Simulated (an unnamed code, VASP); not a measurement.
**SnAs2Se in VASP and in the unnamed code**

```
Sn As Se
1.0
     3.97767    0.00000    0.00000
    -1.98884    3.44476    0.00000
     0.00000    0.00000   13.54775
Sn As Se
2 4 2
Direct
  0.33333 0.66667 0.75000
  0.66667 0.33333 0.25000
  0.33333 0.66667 0.12122
  0.66667 0.33333 0.62122
  0.66667 0.33333 0.87878
  0.33333 0.66667 0.37878
  0.00000 0.00000 0.50000
  0.00000 0.00000 0.00000
```

Change from the starting cell: species swapped into the Cr2GaC type (P6_3/mmc, No. 194).

Alike in both runs: functional PBE; k mesh 6 × 6 × 2; occupations gaussian, width 0.1 eV; no spin polarisation.

The unnamed code relaxed the structure, and its values are those at the end. VASP's run is a single point on that final structure, the one shown.

```csv
,VASP,unnamed code
version,VASP 6.6.1,unnamed code
potentials or method,"VASP PAW PBE potentials, release 64 (Sn_d, As, Se)","scalar-relativistic, plane waves, PAW"
plane-wave cutoff (eV),520,420
valence electrons in the cell,60,120
```

The unnamed code gave:

```
gap on the k mesh at the Fermi level (eV) : none
pressure (GPa)                            : 0.0
rms of the force components (eV/Å)        : 0.006
```

**Question.** Estimate VASP's values.

**Answer.** gap on the k mesh at the Fermi level (eV): none; pressure (GPa): 0.0; rms of the force components (eV/Å): 0.007.

A gap of «none» marks a metal or a gap that the smearing closes. VASP's potentials hold 60 valence electrons a cell and the unnamed code's 120, so a difference there can come from the potentials and not from the codes.

Cost of the runs:

|  | VASP | unnamed code |
| --- | --- | --- |
| wall time | not given | 23 s |
| run on | 1 core | 1 thread |
| processor | virtual AMD Turin | AMD EPYC 9R45 (Zen 5) |
| launch command | `mpirun -np 1 vasp_std > vasp.out` | `dft run input.yaml --threads 1 --pin off --max-ram 2560MiB --backend cpu --events-out ev --progress --plain --runs-dir out` |

Each run was timed once on a shared host, so it is rough. The unnamed code's time covers its whole relaxation, of 7 steps. The unnamed code was a development build. These times show the scale of the cost.
